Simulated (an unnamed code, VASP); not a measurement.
## One calculation of CaO, two programs

```
CELL_PARAMETERS angstrom
3.13867 0.00000 0.00000
-1.56933 2.71817 0.00000
0.00000 0.00000 5.90081
ATOMIC_POSITIONS crystal
Ca 0.00000 0.00000 0.00000
Ca 0.00000 0.00000 0.50000
O 0.33333 0.66667 0.25000
O 0.66667 0.33333 0.75000
```

Change from the starting cell: epitaxial_xy strain -5.5%.

Alike in both runs: task single point; functional r2SCAN; k mesh 12 × 12 × 4; no spin polarisation.

|  | VASP | unnamed code |
| --- | --- | --- |
| version | VASP 6.6.1 | unnamed code |
| potentials or method | VASP PAW PBE potentials, release 64 (Ca_sv, O) | plane waves, PAW |
| plane-wave cutoff (eV) | 520 | 500 |
| occupations | gaussian, width 0.01 eV | fixed |
| valence electrons in the cell | 32 | 32 |

```csv
,VASP,unnamed code,unnamed code less VASP
gap on the k mesh at the Fermi level (eV),4.10,4.11,+0.009
pressure (GPa),14.2,12.7,-1.53
"traceless stress, the component that is largest in VASP (GPa)",-12.47,-12.74,-0.264
```

VASP's potentials were made for PBE, not for r2SCAN.
